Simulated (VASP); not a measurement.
A run of VASP 6.6.1:

The input POSCAR:

```
H18CO10
1.0
    7.3304170000      0.0000000000      0.0000000000
    0.0000000000      7.3304170000      0.0000000000
    0.0000000000      0.0000000000      7.3304170000
O H C
10 18 1
Direct
    0.4311896581      0.7679508546      0.3096140370
    1.0737861161      0.6187642531      0.2481032116
    0.1120536526      0.3939885002      0.9056783536
    0.7988085807      0.7721388838      0.1038958630
    0.7846074787      1.0265036764      0.4706280693
    0.5514011004      0.3202819157      0.5817813639
    0.7846484040      0.5645654265      0.7581424085
   -0.0089899388      0.1511100937      0.1277417096
    0.1221895016      0.0989166101      0.6251758938
    0.1785437309     -0.0893264326      0.8685181211
    0.4014778423      0.8691865688      0.3905507695
    0.3091638579      0.7210503850      0.2837492055
    1.0243755574      0.5310884770      0.3241152584
    0.9798351172      0.6826214661      0.1779434922
    0.1921855196      0.4918001254      0.9006172500
    0.0010504177      0.4699186963      0.8648484800
    0.6841084211      0.8149741004      0.1323935596
    0.8553947204      0.9040959061      0.0763530915
    0.8501971989      1.0501994634      0.3603478492
    0.8203489651      0.9093889202      0.4895492303
    0.6402637121      0.2734905804      0.5030546011
    0.4846791117      0.4132097806      0.5127402711
    0.6961814041      0.4863434099      0.7054578205
    0.7366429495      0.6627044546      0.8295980979
    0.0106678788      0.2666560443      0.0733246144
    0.1007582515      0.0754936588      0.0988893265
   -0.0069436705      0.0506656033      0.6240709089
    0.3332279733      0.1219166659      0.7843892101
    0.2081600542      0.0343773076      0.7697106454
```

INCAR.step1

```
  PREC = Accurate
  ENCUT = 580
  ISMEAR = -1
  SIGMA = 0.05
  LREAL = False
  LASPH = True
  NELM = 120
  NBANDS = 61
  GGA = PE
  ALGO = Normal
  EDIFF = 1E-5
  LWAVE = True
  LCHARG = False
  GGA_COMPAT = False
```

File INCAR.step2:

```
  PREC = Accurate
  ENCUT = 580
  EDIFF = 1E-6
  ISMEAR = -1
  SIGMA = 0.05
  LREAL = False
  LASPH = True
  NELM = 120
  ALGO = Normal
  ISIF = 2
  LWAVE = False
  LCHARG = False
  METAGGA = R2SCAN
  LMIXTAU = True
  IVDW = 12
  VDW_S6 = 1.0
  VDW_S8 = 0.78981345
  VDW_A1 = 0.49484001
  VDW_A2 = 5.73083694
  NBANDS = 61
  ISTART = 1
  GGA_COMPAT = False
```

The input KPOINTS:

```
Automatic mesh
0
Gamma
  1 1 1
```

Potentials or basis: VASP PAW PBE potentials, release 64 (O, H, C).

Launch:

```sh
$ cat potpaw_PBE.64/O/POTCAR potpaw_PBE.64/H/POTCAR potpaw_PBE.64/C/POTCAR > POTCAR
$ cp INCAR.step1 INCAR
$ mpirun -np 1 vasp_gam > vasp.out
$ cp INCAR.step2 INCAR
$ mpirun -np 1 vasp_gam > vasp.out
```

Hardware: 1 thread of Intel(R) Xeon(R) Platinum 8375C CPU @ 2.90GHz (Ice Lake), on a shared host.

Q: Estimate the wall time of this run.

A: Run time: 2.5 min on 1 thread of Intel(R) Xeon(R) Platinum 8375C CPU @ 2.90GHz (Ice Lake), on a shared host, peak memory 0.53 GiB. Counts: k points 1.
